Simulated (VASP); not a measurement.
A run of VASP 6.6.1 is set up as follows.

Contents of INCAR:

```
SYSTEM = MoS2
  ALGO = Normal
  EDIFF = 1E-6
  ENCUT = 520
  GGA = PS
  ISIF = 2
  ISMEAR = 0
  LASPH = .TRUE.
  LCHARG = .FALSE.
  LREAL = .FALSE.
  LWAVE = .FALSE.
  NBANDS = 35
  NELM = 60
  PREC = Accurate
  SIGMA = 0.02
```

KPOINTS

```
k-points
0
G
  12 12 2
  0 0 0
```

Contents of POSCAR:

```
MoS2
1.0
    3.0785606306      0.0000000000      0.0000000000
   -1.5392803153      2.6661117132      0.0000000000
    0.0000000000      0.0000000000     12.7361086363
Mo S
2 4
Direct
    0.6666666667      0.3333333333      0.2500000000
    0.3333333333      0.6666666667      0.7500000000
    0.6666666667      0.3333333333      0.6261196758
    0.3333333333      0.6666666667      0.3738803242
    0.6666666667      0.3333333333      0.8738803242
    0.3333333333      0.6666666667      0.1261196758
```

Potentials or basis: VASP PAW PBE potentials, release 64 (Mo_sv, S).

Run with:

```bash
$ cat potpaw_PBE.64/Mo_sv/POTCAR potpaw_PBE.64/S/POTCAR > POTCAR
$ mpirun -np 1 vasp_std > vasp.out
```

(1) What does it give for the band gap on the k mesh?

(2) Predict the pressure.

(3) Estimate the largest force.

Answers

(1) 1.12 eV (least direct gap 1.99 eV).

(2) 4.3 GPa.

(3) 0.079 eV/Å.

Caveat: the cell differs from its parent crystal (biaxial strain in the a-b plane: -2.0 %); the stress differs along the axes, from 1 to 6 GPa; the PAW data sets were made with another functional, which shifts forces and pressure a little; this functional lacks dispersion, which binds layers or chains, so the pressure and a relaxed spacing across them are unreliable.

The PBEsol single point behind this (6 atoms in its input) needed 71 s of wall time on one MPI rank of Intel Xeon Platinum 8488C (Sapphire Rapids). The host was shared with other jobs.
